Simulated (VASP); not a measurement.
Wanted: the native input for a VASP 6.6.1 run.

```
Task                   : single point
Functional             : PBE
Potentials or basis    : VASP PAW PBE potentials, release 64 (Cr_pv)
Cutoff                 : 500 eV
k mesh                 : 13 × 13 × 13
Occupations            : fermi-dirac, width 0.05 eV
Spin                   : collinear spin, zero start
Starting moments       : [0.0] μB
Fixed moment           : 0 μB
Dipole correction      : no
Further INCAR settings : ALGO = Normal; EDIFF = 1e-06; NBANDS = 16
```

The structure of Cr lies in POSCAR:

```
Cr
1.0
   -1.4419500000      1.4419500000      1.4419500000
    1.4419500000     -1.4419500000      1.4419500000
    1.4419500000      1.4419500000     -1.4419500000
Cr
1
Direct
    0.0000000000      0.0000000000      0.0000000000
```

The input as run:

INCAR

```
SYSTEM = Cr
PREC = Accurate
ENCUT = 500
EDIFF = 1E-6
ISMEAR = -1
SIGMA = 0.05
LREAL = .False.
LASPH = .True.
NELM = 200
ALGO = Normal
ISIF = 2
LWAVE = .False.
LCHARG = .False.
ISPIN = 2
MAGMOM = 0
LORBIT = 11
NUPDOWN = 0.0
LMAXMIX = 4
GGA = PE
NBANDS = 16
GGA_COMPAT = .False.
```

KPOINTS

```
Automatic mesh
0
Gamma
  13 13 13
  0 0 0
```

Potentials or basis: VASP PAW PBE potentials, release 64 (Cr_pv).

Launch:

```bash
$ cat potpaw_PBE.64/Cr_pv/POTCAR > POTCAR
$ mpirun -np 1 vasp_std > vasp.out
```

Results of the run:

| Quantity | Value |
| --- | --- |
| Pressure | -9.5 GPa |
| Net moment | 0.00 μB per cell |
| Valence electrons inside the program's atomic spheres | Cr 10.98 |

Caveat: the cell stands under tension; the total moment is fixed, so each spin has its own Fermi level.

Wall time 22 s on 1 thread of Intel(R) Xeon(R) Processor (Emerald Rapids) (shared host), peak memory 0.14 GiB.
